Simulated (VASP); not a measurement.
# KTaO3 (R-3m) in VASP: a series of runs

The runs below take KTaO3 through single point, with r2SCAN.

Everything below comes from runs of VASP 6.6.1. Logs are shortened: lines on timing, memory, paths and dates and some standing lists are left out, and cuts for length are marked.

### 1 The cell of the first run

Symmetry: R-3m, No. 166, trigonal system. Conventional cell: a = 5.778 Å, b = 5.778 Å, c = 6.582 Å, α = 90.00°, β = 90.00°, γ = 120.00°. Within 3.6 Å of K (site symmetry -3m) lie 12 O at 2.76 to 2.89 Å and 8 Ta at 3.29 to 3.51 Å. Within 2.6 Å of Ta (site symmetry -3m) lie 6 O at 2.00 Å. O (site symmetry 2/m) has 2 Ta at 2.00 Å within 2.6 Å.

### 2 Single point, r2SCAN

POSCAR

```
KTaO3
1.0
    3.9906153428     -0.0953389331     -0.0953389331
   -0.0953389331      3.9906153428     -0.0953389331
   -0.0953389331     -0.0953389331      3.9906153428
K Ta O
1 1 3
Direct
    0.5000000000      0.5000000000      0.5000000000
    0.0000000000      0.0000000000      0.0000000000
    0.5000000000      0.0000000000      0.0000000000
    0.0000000000      0.5000000000      0.0000000000
    0.0000000000      0.0000000000      0.5000000000
```

INCAR.step1

```
SYSTEM = KTaO3
PREC = Accurate
ENCUT = 520
ISMEAR = 0
SIGMA = 0.05
LREAL = .FALSE.
LASPH = .TRUE.
NELM = 80
NBANDS = 27
GGA = PE
ALGO = Normal
EDIFF = 1E-4
LWAVE = .TRUE.
LCHARG = .FALSE.
```

INCAR.step2

```
SYSTEM = KTaO3
PREC = Accurate
ENCUT = 520
EDIFF = 1E-6
ISMEAR = 0
SIGMA = 0.05
LREAL = .FALSE.
LASPH = .TRUE.
NELM = 80
ALGO = Normal
ISIF = 2
LWAVE = .FALSE.
LCHARG = .FALSE.
METAGGA = R2SCAN
LMIXTAU = .TRUE.
NBANDS = 27
ISTART = 1
```

KPOINTS

```
regular mesh
0
G
  6 6 6
  0 0 0
```

Potentials or basis: VASP PAW PBE potentials, release 64 (K_sv, Ta_pv, O).

Command:

```console
cat potpaw_PBE.64/K_sv/POTCAR potpaw_PBE.64/Ta_pv/POTCAR potpaw_PBE.64/O/POTCAR > POTCAR
cp INCAR.step1 INCAR
mpirun -np 1 vasp_std > vasp.out
cp INCAR.step2 INCAR
mpirun -np 1 vasp_std > vasp.out
```

OUTCAR:

```text
SYSTEM = KTaO3
   PREC = Accurate
   ENCUT = 520
   EDIFF = 1E-6
   ISMEAR = 0
   LREAL = .FALSE.
   LASPH = .TRUE.
   NELM = 80
   ISIF = 2
   METAGGA = R2SCAN
   ISTART = 1

 ion  position               nearest neighbor table
   1  0.500  0.500  0.500-   3 2.76   4 2.76   5 2.76   3 2.76   4 2.76   5 2.76   5 2.89   3 2.89
                             4 2.89   5 2.89   4 2.89   3 2.89   2 3.29   2 3.29   2 3.51   2 3.51
   2  0.000  0.000  0.000-   3 2.00   4 2.00   5 2.00   5 2.00   4 2.00   3 2.00   1 3.29   1 3.29
                             1 3.51   1 3.51   1 3.51   1 3.51   1 3.51   1 3.51
   3  0.500  0.000  0.000-   2 2.00   2 2.00   1 2.76   1 2.76   1 2.89   1 2.89
   4  0.000  0.500  0.000-   2 2.00   2 2.00   1 2.76   1 2.76   1 2.89   1 2.89
   5  0.000  0.000  0.500-   2 2.00   2 2.00   1 2.76   1 2.76   1 2.89   1 2.89

  LATTYP: Found a trigonal (rhomboedric) cell.
 ALAT       =     3.9928924151
 COS(alpha) =    -0.0471569688

  Lattice vectors:

 A1 = (   3.9906153428,  -0.0953389331,  -0.0953389331)
 A2 = (  -0.0953389331,   3.9906153428,  -0.0953389331)
 A3 = (  -0.0953389331,  -0.0953389331,   3.9906153428)

Analysis of symmetry for initial positions (statically):
=====================================================================
 Subroutine PRICEL returns:
 Original cell was already a primitive cell.

 Routine SETGRP: Setting up the symmetry group for a
 trigonal (rhombohedral) supercell.

 Subroutine GETGRP returns: Found 12 space group operations
 (whereof 12 operations were pure point group operations)
 out of a pool of 12 trial point group operations.

The static configuration has the point symmetry D_3d.

Analysis of symmetry for dynamics (positions and initial velocities):
=====================================================================
 Subroutine PRICEL returns:
 Original cell was already a primitive cell.

 Routine SETGRP: Setting up the symmetry group for a
 trigonal (rhombohedral) supercell.

 Subroutine GETGRP returns: Found 12 space group operations
 (whereof 12 operations were pure point group operations)
 out of a pool of 12 trial point group operations.

The dynamic configuration has the point symmetry D_3d.

 Subroutine INISYM returns: Found 12 space group operations
 (whereof 12 operations are pure point group operations),
 and found     1 'primitive' translations

----------------------------------------------------------------------------------------

                                     Primitive cell

[... 99 lines left out ...]
   NSW    =      0    number of steps for IOM
   IBRION =     -1    ionic relax: 0-MD 1-quasi-New 2-CG
   NFREE  =      0    steps in history (QN), initial steepest desc. (CG)
   ISIF   =      2    stress and relaxation
   ISYM   =      2    0-nonsym 1-usesym 2-fastsym
   POTIM  = 0.5000    time-step for ionic-motion
   TEBEG  =    0.0;   TEEND  =   0.0 temperature during run
   PSTRESS=    0.0 pullay stress
   NELECT =      38.0000    total number of electrons
   NUPDOWN=      -1.0000    fix difference up-down
   EMIN   =  10.00;   EMAX   =-10.00  energy-range for DOS
   EFERMI =   0.00;   METHOD = LEGACY
   ISMEAR =     0;   SIGMA  =   0.05  broadening in eV -4-tet -1-fermi 0-gaus
   EFERMI_NEDOS =   21; number of points for ismear=-14 and -15
   IALGO  =     38    algorithm
   IMIX   =      4    mixing-type and parameters
     AMIX     =   0.40;   BMIX     =  1.00
     AMIX_MAG =   1.60;   BMIX_MAG =  1.00
  volume/ion in A,a.u.               =      12.69        85.62
  Fermi-wavevector in a.u.,A,eV,Ry     =   1.380008  2.607837 25.911228  1.904422
  Thomas-Fermi vector in A             =   2.504925
   LORBIT       =      0    0 simple, 1 ext, 2 COOP (PROOUT), +10 PAW based schemes
   METAGGA = R2SCAN    functional components
   LHFCALC =     F    Hartree Fock is set to
   AEXX    =    0.0000 exact exchange contribution
   IVDW    =     0    specifies the selected vdW correction
   LEPSILON=     F    determine dielectric tensor
   LRPA    =     F    only Hartree local field effects (RPA)
 non-spin polarized calculation
 Gauss-broadening in eV      SIGMA  =   0.05
  energy-cutoff  :      520.00
  volume of cell :       63.44
 maximum number of plane-waves:      1743
 NGX is ok and might be reduce to    30

 number of electron      37.9999962 magnetization

 Free energy of the ion-electron system (eV)
  ---------------------------------------------------
  ext. energy  EPLUGINS =         0.00000000
  ---------------------------------------------------
  free energy    TOTEN  =       -87.01233426 eV

  energy without entropy =      -87.01233426  energy(sigma->0) =      -87.01233426

 E-fermi :   1.7381     XC(G=0): -11.5570

 val. band max:        1.4892494719   @ k =   0.5000   0.5000   0.5000
 cond. band min:       3.8268953902   @ k =   0.0000   0.0000   0.0000
 fundamental gap:      2.3376459183
 Fermi energy:         1.7380671420

 k-point     1 :       0.0000    0.0000    0.0000
  band No.  band energies     occupation
      1     -33.9255      2.00000
      2     -33.8486      2.00000
      3     -33.8486      2.00000
      4     -27.0424      2.00000
      5     -17.1210      2.00000
      6     -16.4345      2.00000
[... 709 lines left out ...]
     26      12.4793      0.00000
     27      12.7052      0.00000

 [... further k-points ...]

------------------------ aborting loop because EDIFF is reached ----------------------------------------

  FORCE on cell =-STRESS in cart. coord.  units (eV):
  Direction    XX          YY          ZZ          XY          YZ          ZX
  --------------------------------------------------------------------------------------
  -------------------------------------------------------------------------------------
  Total        0.4539692      0.4539692      0.4539692      2.0588671      2.0588671      2.0588671
  in kB       11.4649857     11.4649857     11.4649857     51.9966581     51.9966581     51.9966581
  external PRESSURE =      11.4649857 kB  Pullay stress =       0.0000000 kB

 VOLUME and BASIS-vectors are now :
 -----------------------------------------------------------------------------
  energy-cutoff  :      520.00
  volume of cell :       63.44
      direct lattice vectors                 reciprocal lattice vectors
     3.990615343 -0.095338933 -0.095338933     0.250881321  0.006140452  0.006140452
    -0.095338933  3.990615343 -0.095338933     0.006140452  0.250881321  0.006140452
    -0.095338933 -0.095338933  3.990615343     0.006140452  0.006140452  0.250881321

 POSITION                                       TOTAL-FORCE (eV/Angst)
 -----------------------------------------------------------------------------------
      1.89997      1.89997      1.89997         0.000000     -0.000000     -0.000000
      0.00000      0.00000      0.00000        -0.000000      0.000000      0.000000
      1.99531     -0.04767     -0.04767         0.000000     -0.000000     -0.000000
     -0.04767      1.99531     -0.04767         0.000000      0.000000      0.000000
     -0.04767     -0.04767      1.99531        -0.000000      0.000000     -0.000000
 -----------------------------------------------------------------------------------
    total drift:                                0.000000     -0.000000      0.000000

  FREE ENERGIE OF THE ION-ELECTRON SYSTEM (eV)
  ---------------------------------------------------
  free  energy   TOTEN  =       -87.0123342591 eV

  energy  without entropy=      -87.0123342591  energy(sigma->0) =      -87.01233426
```

OUTCAR.step1:

```text
SYSTEM = KTaO3
   PREC = Accurate
   ENCUT = 520
   ISMEAR = 0
   LREAL = .FALSE.
   LASPH = .TRUE.
[... 956 lines left out ...]
      1.99531     -0.04767     -0.04767         0.000000     -0.000000      0.000000
     -0.04767      1.99531     -0.04767        -0.000000     -0.000000     -0.000000
     -0.04767     -0.04767      1.99531         0.000000     -0.000000     -0.000000
 -----------------------------------------------------------------------------------
    total drift:                                0.000000     -0.000000      0.000000

  FREE ENERGIE OF THE ION-ELECTRON SYSTEM (eV)
  ---------------------------------------------------
  free  energy   TOTEN  =       -40.8894010767 eV

  energy  without entropy=      -40.8894010767  energy(sigma->0) =      -40.88940108
```

Wall time 85 s (1 thread of Intel Xeon 6975P-C (Granite Rapids), shared host); peak memory 0.2 GiB.

What came out:

| Quantity | Value |
| --- | --- |
| Free energy | -87.0123 eV |
| Pressure | 1.1 GPa |
| Band gap on the k mesh | 2.34 eV (least direct gap 2.85 eV) |

Stress tensor (GPa, compression positive):
```
1.15 5.20 5.20
5.20 1.15 5.20
5.20 5.20 1.15
```

Caveat: the PAW data sets were made with another functional, which shifts forces and pressure a little; spin-orbit coupling is left out, which moves the levels of the heavy elements.

### 3 Single point, r2SCAN

POSCAR: that of step 2 with these lines changed.

```diff
@@ -2,5 +2,5 @@
 1.0
-    3.9906153428     -0.0953389331     -0.0953389331
-   -0.0953389331      3.9906153428     -0.0953389331
-   -0.0953389331     -0.0953389331      3.9906153428
+    3.9909476257      0.1036609773      0.1036609773
+    0.1036609773      3.9909476257      0.1036609773
+    0.1036609773      0.1036609773      3.9909476257
 K Ta O
```

INCAR.step1

```
SYSTEM = KTaO3
  ALGO = Normal
  EDIFF = 1E-4
  ENCUT = 520
  GGA = PE
  ISMEAR = 0
  LASPH = .TRUE.
  LCHARG = .FALSE.
  LREAL = .FALSE.
  LWAVE = .TRUE.
  NBANDS = 27
  NELM = 100
  PREC = Accurate
  SIGMA = 0.05
```

INCAR.step2

```
SYSTEM = KTaO3
  ALGO = Normal
  EDIFF = 1E-7
  ENCUT = 520
  ISIF = 2
  ISMEAR = 0
  ISTART = 1
  LASPH = .TRUE.
  LCHARG = .FALSE.
  LMIXTAU = .TRUE.
  LREAL = .FALSE.
  LWAVE = .FALSE.
  METAGGA = R2SCAN
  NBANDS = 27
  NELM = 100
  PREC = Accurate
  SIGMA = 0.05
```

KPOINTS

```
k-points
0
G
  6 6 6
  0 0 0
```

Potentials or basis: VASP PAW PBE potentials, release 64 (K_sv, Ta_pv, O).

Command:

```console
cat potpaw_PBE.64/K_sv/POTCAR potpaw_PBE.64/Ta_pv/POTCAR potpaw_PBE.64/O/POTCAR > POTCAR
cp INCAR.step1 INCAR
mpirun -np 1 vasp_std > vasp.out
cp INCAR.step2 INCAR
mpirun -np 1 vasp_std > vasp.out
```

Wall time 90 s (1 thread of Intel Xeon 6975P-C (Granite Rapids), shared host); peak memory 0.2 GiB.

The run converged. Its results:

```
Free energy            : -86.9926 eV
Pressure               : 1.1 GPa
Band gap on the k mesh : 2.42 eV (least direct gap 2.95 eV)
```

Stress tensor (GPa, compression positive):
```
 1.13 -5.57 -5.57
-5.57  1.13 -5.57
-5.57 -5.57  1.13
```

Levels at points of the mesh, in eV from the valence-band top:
```
           k point  band 15  band 16  band 17  band 18  band 19  band 20  band 21  band 22  band 23  band 24
(0.00, 0.00, 0.00)    -1.28    -0.93    -0.92    -0.53    -0.53     2.42     2.42     2.63     6.95     6.95
(0.50, 0.00, 0.00)    -2.38    -2.19    -1.59    -1.14    -0.71     2.66     5.27     5.36     7.00     9.01
(0.50, 0.50, 0.00)    -2.79    -1.81    -1.53    -1.47    -0.06     5.24     5.42     6.66     8.00    10.79
(0.50, 0.50, 0.50)    -3.89    -3.89    -0.07     0.00     0.00     6.71     6.71     6.95     9.42     9.42
```

Caveat: the PAW data sets were made with another functional, which shifts forces and pressure a little; spin-orbit coupling is left out, which moves the levels of the heavy elements. A k mesh can miss the band edges.
